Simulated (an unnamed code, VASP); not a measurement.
## SnAu: VASP beside the unnamed code

```xyz
4
Lattice="4.2916 0.0000 0.0000 -2.1458 3.7167 0.0000 0.0000 0.0000 5.5089" Properties=species:S:1:pos:R:3 pbc="T T T"
Sn    2.1458    1.2389    4.1317
Sn    0.0000    2.4778    1.3772
Au    0.0000    0.0000    2.7544
Au    0.0000    0.0000    0.0000
```

Alike in both runs: functional LDA; k mesh 15 × 15 × 12; occupations fermi-dirac, width 0.15 eV; no spin polarisation.

The unnamed code relaxed the structure, and its values are those at the end. VASP's run is a single point on that final structure, the one shown.

```csv
,VASP,unnamed code
version,VASP 6.6.1,unnamed code
potentials or method,"VASP PAW LDA potentials, release 64 (Sn_d, Au)","scalar-relativistic, plane waves, PAW"
plane-wave cutoff (eV),500,420
valence electrons in the cell,50,66
```

```csv
,VASP,unnamed code,unnamed code less VASP
gap on the k mesh at the Fermi level (eV),none,none,-
pressure (GPa),0.2,0.0,-0.19
```

The unnamed code warns that its potentials were made for another functional, while VASP's fit it. LDA's correlation is that of Perdew and Zunger in VASP and of Perdew and Wang (1992) in the unnamed code. A gap of «none» marks a metal or a gap that the smearing closes. VASP's potentials hold 50 valence electrons a cell and the unnamed code's 66, so a difference there can come from the potentials and not from the codes.

Neither program's run includes spin-orbit coupling.

Cost of the runs:

|  | VASP | unnamed code |
| --- | --- | --- |
| wall time | not given | 34 s |
| run on | 1 core | 4 threads |
| processor | virtual AMD Turin | Intel Xeon Platinum 8488C (Sapphire Rapids) |
| launch command | `mpirun -np 1 vasp_std > vasp.out` | `dft run input.yaml --threads 4 --pin off --max-ram 10240MiB --backend cpu --events-out ev --progress --plain --runs-dir out` |

Each time is that of a single run on a shared host, so it is rough. The unnamed code's time covers its whole relaxation, of 5 steps. The unnamed code was a development build.
